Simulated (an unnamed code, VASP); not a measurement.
One calculation of C, two programs

```
C
1.0
     1.29727    0.77430   10.31622
    -1.29727    0.77430   10.31622
     0.00000   -1.54861   10.31622
C
10
Direct
  0.02482 0.02482 0.02482
  0.97518 0.97518 0.97518
  0.10869 0.10869 0.10869
  0.89131 0.89131 0.89131
  0.15837 0.15837 0.15837
  0.84163 0.84163 0.84163
  0.37486 0.37486 0.37486
  0.62514 0.62514 0.62514
  0.42532 0.42532 0.42532
  0.57468 0.57468 0.57468
```

Change from the starting cell: normal strain along x +0.0350, normal strain along y +0.0700.

Alike in both runs: task single point; functional PBEsol; k mesh 12 × 12 × 12; occupations gaussian, width 0.05 eV; no spin polarisation.

|  | VASP | unnamed code |
| --- | --- | --- |
| version | VASP 6.6.1 | unnamed code |
| potentials or method | VASP PAW PBE potentials, release 64 (C) | scalar-relativistic, plane waves, PAW |
| plane-wave cutoff (eV) | 520 | 520 |
| valence electrons in the cell | 40 | 40 |

VASP gave:

| Item | Value |
| --- | --- |
| gap on the k mesh at the Fermi level (eV) | 3.21 |
| least direct gap on the mesh (eV) | 4.05 |
| pressure (GPa) | -35.7 |
| traceless stress, the component that is largest in VASP (GPa) | 33.15 |
| rms of the force components (eV/Å) | 0.072 |

Estimate the unnamed code's values.

gap on the k mesh at the Fermi level (eV): 3.22; least direct gap on the mesh (eV): 4.05; pressure (GPa): -36.4; traceless stress, the component that is largest in VASP (GPa): 32.94; rms of the force components (eV/Å): 0.071.

VASP's potentials were made for PBE, not for PBEsol, and the unnamed code warns of the same on its side. Atom by atom the forces differ by 0.010 eV/Å (rms over components). Both programs put the cell under strong tension, so it lies far from rest at this level.

Noted on VASP's run: the cell as given lies far from equilibrium.

Run times:

|  | VASP | unnamed code |
| --- | --- | --- |
| wall time | not given | 52 s |
| run on | 1 core | 2 threads |
| processor | Intel Xeon 6975P-C (Granite Rapids) | Arm Neoverse V1 |
| launch command | `mpirun -np 1 vasp_std > vasp.out` | `dft run input.yaml --threads 2 --pin off --max-ram 4096MiB --backend cpu --events-out ev --progress --plain --runs-dir out` |

Each time is that of a single run on a shared host, so it is rough. A run may also have computed things that aren't shown. The unnamed code was a development build.
